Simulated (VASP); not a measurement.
Input of a VASP 6.6.1 run:

Contents of INCAR:

```
  ALGO = Normal
  EDIFF = 1E-7
  ENCUT = 520
  GGA = PE
  ISIF = 2
  ISMEAR = -1
  LASPH = T
  LCHARG = F
  LREAL = F
  LWAVE = F
  NBANDS = 8
  NELM = 80
  PREC = Accurate
  SIGMA = 0.05
```

File KPOINTS:

```
k-points
0
Gamma
  18 18 18
```

POSCAR

```
Si
1.0
   -1.5102947414      1.5102947414      1.5102947414
    1.5102947414     -1.5102947414      1.5102947414
    1.5102947414      1.5102947414     -1.5102947414
Si
1
Direct
    0.0000000000      0.0000000000      0.0000000000
```

Potentials or basis: VASP PAW PBE potentials, release 64 (Si).

The run is started by

```bash
$ cat potpaw_PBE.64/Si/POTCAR > POTCAR
$ mpirun -np 1 vasp_std > vasp.out
```

(1) Predict the pressure.

(2) What does it give for the band gap on the k mesh?

Results:

(1) 6.4 GPa.

(2) zero (band 2 reaches 22.89 eV, above the bottom of band 3 at 6.34 eV).

The PBE single point behind this took 20 s of wall time on one MPI rank of Intel Xeon 6975P-C. The host was shared with other jobs, which can slow a run.
